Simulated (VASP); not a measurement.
Crystal: Ge.

```xyz
2
Lattice="2.9846 0.0000 0.0000 -1.4923 2.5847 0.0000 0.0000 0.0000 4.7345" Properties=species:S:1:pos:R:3 pbc="T T T"
Ge    0.0000    1.7232    1.1836
Ge    1.4923    0.8616    3.5509
```

This isn't the form of Ge at room conditions, which is diamond.

```yaml
Program: VASP 6.6.1
Task: relaxation of cell and atoms
Functional: PBEsol
Potentials_or_basis: VASP PAW PBE potentials, release 64 (Ge_d)
Cutoff: 600 eV
k_mesh: 18 × 18 × 10
Occupations: gaussian, width 0.1 eV
Spin: no spin polarisation
```

At the start: pressure 1.1 GPa; volume 18.26 Å³/atom.

Problem. How do energy, volume and symmetry change on relaxing?

Solution. Over 55 steps the energy falls by 3.7 meV/atom and the volume is 18.39 Å³/atom (+0.7 %); space group P6_3/mmc (No. 194, to 0.1 Å) before and after.

Step by step:
```csv
step,energy change (eV),largest force (eV/Å),pressure (GPa),volume (Å³)
1,0.0000,0.0000,1.12,36.52
3,-0.0003,0.0000,-0.01,36.75
5,-0.0002,0.0000,0.32,36.63
7,-0.0003,0.0000,-0.18,36.73
9,-0.0003,0.0000,0.15,36.70
11,-0.0003,0.0000,-0.14,36.71
13,-0.0003,0.0000,0.06,36.71
15,-0.0003,0.0000,0.09,36.71
17,-0.0005,0.0000,0.10,36.71
19,-0.0013,0.0000,-0.05,36.70
21,0.0046,0.0000,0.92,36.53
23,-0.0069,0.0000,0.42,36.61
25,-0.0072,0.0000,0.34,36.62
27,-0.0072,0.0000,0.32,36.65
29,-0.0073,0.0000,0.20,36.65
31,-0.0073,0.0000,0.35,36.66
33,-0.0073,0.0000,0.13,36.69
35,-0.0073,0.0000,0.14,36.68
37,-0.0073,0.0000,0.31,36.69
39,-0.0074,0.0000,0.08,36.72
41,-0.0074,0.0000,0.18,36.74
43,-0.0074,0.0000,0.22,36.74
45,-0.0074,0.0000,0.06,36.75
47,-0.0074,0.0000,0.13,36.75
49,-0.0074,0.0000,0.03,36.77
51,-0.0074,0.0000,0.16,36.77
53,-0.0074,0.0000,0.07,36.78
55,-0.0074,0.0000,0.00,36.79
```

Final structure:
```xyz
2
Lattice="2.9147 0.0000 0.0000 -1.4574 2.5242 0.0000 0.0000 0.0000 4.9999" Properties=species:S:1:pos:R:3 pbc="T T T"
Ge    0.0000    1.6828    1.2500
Ge    1.4574    0.8414    3.7500
```

Caveat: the PAW data sets were made with another functional, which shifts forces and pressure a little.

Timing: the PBEsol cell relaxation behind this (2 atoms in its input) took 21 min on one MPI rank of Intel Xeon 6975P-C (Granite Rapids). Command: `mpirun -np 1 vasp_std > vasp.out`. The host was shared with other jobs.
